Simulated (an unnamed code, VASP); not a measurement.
## Two plane-wave programs on TeS2F2

```
Te S F
1.0
    -2.19328    2.19328    5.25843
     2.19328   -2.19328    5.25843
     2.19328    2.19328   -5.25843
Te S F
1 2 2
Direct
  0.00000 0.00000 0.00000
  0.62937 0.62937 0.00000
  0.37063 0.37063 0.00000
  0.25000 0.75000 0.50000
  0.75000 0.25000 0.50000
```

Change from the starting cell: species swapped into the YNi2Ge2 type (I4/mmm, No. 139).

Alike in both runs: task relaxation of cell and atoms; functional PBE; k mesh 6 × 6 × 6; occupations gaussian, width 0.1 eV; no spin polarisation.

```csv
,VASP,unnamed code
version,VASP 6.6.1,unnamed code
potentials or method,"VASP PAW PBE potentials, release 64 (Te, S, F), cutoff 600 eV","scalar-relativistic, plane waves, PAW"
valence electrons in the cell,32,42
```

```tsv
	VASP	unnamed code	unnamed code less VASP
gap on the k mesh at the Fermi level, each at its own relaxed structure (eV)	none	none	-
relaxed volume (Å³/atom)	16.56	16.74	+0.181
relaxed cell length with the largest relative difference (Å)	5.852	5.878	+0.0257
```

A gap of «none» marks a metal or a gap that the smearing closes. VASP's potentials hold 32 valence electrons a cell and the unnamed code's 42, so a difference there can come from the potentials and not from the codes.

Neither program's run includes spin-orbit coupling. Noted on VASP's run: the volume moved by over 15 %.

Run times:

|  | VASP | unnamed code |
| --- | --- | --- |
| wall time | not given | 38 s |
| run on | 1 core | 1 thread |
| processor | virtual AMD Turin | Arm Neoverse V2 |
| launch command | `mpirun -np 1 vasp_std > vasp.out` | `dft run input.yaml --threads 1 --pin off --max-ram 2560MiB --backend cpu --events-out ev --progress --plain --runs-dir out` |

Each time is that of a single run on a host shared with other jobs, which can slow it. The unnamed code's time covers its whole relaxation, of 9 steps. The unnamed code was a development build. These times show the scale of the cost.
